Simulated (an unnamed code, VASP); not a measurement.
**BN in VASP and in the unnamed code**

The input INCAR:

```
ALGO = Normal ; EDIFF = 1E-6
ENCUT = 520 ; GGA = CA
ISIF = 2 ; ISMEAR = 0
LASPH = True ; LCHARG = True
LELF = True ; LREAL = False
LVHAR = True ; LWAVE = False
NBANDS = 16 ; NELM = 60
PREC = Accurate ; SIGMA = 0.05
```

File KPOINTS:

```
k-points
0
Gamma
  12 12 4
```

Contents of POSCAR:

```
BN
1.0
    2.5047412960      0.0000000000      0.0000000000
   -1.2523706480      2.1691695923      0.0000000000
    0.0000000000      0.0000000000      5.7954704107
B N
2 2
Direct
    0.3333333333      0.6666666667      0.2500000000
    0.6666666667      0.3333333333      0.7500000000
    0.3333333333      0.6666666667      0.7500000000
    0.6666666667      0.3333333333      0.2500000000
```

Input for the unnamed code:

```yaml
crystal:
  lattice:
    - [2.504741296, 0.0, 0.0]
    - [-1.252370648, 2.1691695923, 0.0]
    - [0.0, 0.0, 5.7954704107]
  atoms:
    - { symbol: B, position: [0.3333333333, 0.6666666667, 0.25] }
    - { symbol: B, position: [0.6666666667, 0.3333333333, 0.75] }
    - { symbol: "N", position: [0.3333333333, 0.6666666667, 0.75] }
    - { symbol: "N", position: [0.6666666667, 0.3333333333, 0.25] }
basis:
  ecutwfc: 520.0
kpoints:
  mp_grid: { grid: [12, 12, 4] }
hamiltonian:
  xc: lda
  pseudopotentials: { kind: paw, paw: { folder: soft_1 } }
scf:
  occupations: { method: gaussian, width: 0.05 }
output:
  forces: true
  stress: true
  eigenvalues: true
```

Alike in both runs: task single point; functional LDA; k mesh 12 × 12 × 4; occupations gaussian, width 0.05 eV; no spin polarisation.

|  | VASP | unnamed code |
| --- | --- | --- |
| version | VASP 6.6.1 | unnamed code |
| potentials or method | VASP PAW LDA potentials, release 64 (B, N), cutoff 520 eV | scalar-relativistic, plane waves, PAW |
| valence electrons in the cell | 16 | 16 |

```tsv
	VASP	unnamed code	unnamed code less VASP
gap on the k mesh at the Fermi level (eV)	3.89	3.90	+0.012
least direct gap on the mesh (eV)	4.12	4.13	+0.010
pressure (GPa)	-2.3	-3.0	-0.68
traceless stress, the component that is largest in VASP (GPa)	8.08	8.94	+0.865
```

LDA's correlation is that of Perdew and Zunger in VASP and of Perdew and Wang (1992) in the unnamed code.

Run times:

|  | VASP | unnamed code |
| --- | --- | --- |
| wall time | not given | 1.2 s |
| run on | 1 core | 1 thread |
| processor | Intel Xeon 6975P-C (Granite Rapids) | Intel Xeon 6975P-C (Granite Rapids) |
| launch command | `mpirun -np 1 vasp_std > vasp.out` | `dft run input.yaml --threads 1 --pin off --max-ram 2048MiB --backend cpu --events-out ev --progress --plain --runs-dir out` |

Each run was timed once on a host shared with other jobs, which can slow it. A time includes anything else that the run computed. The unnamed code was a development build.
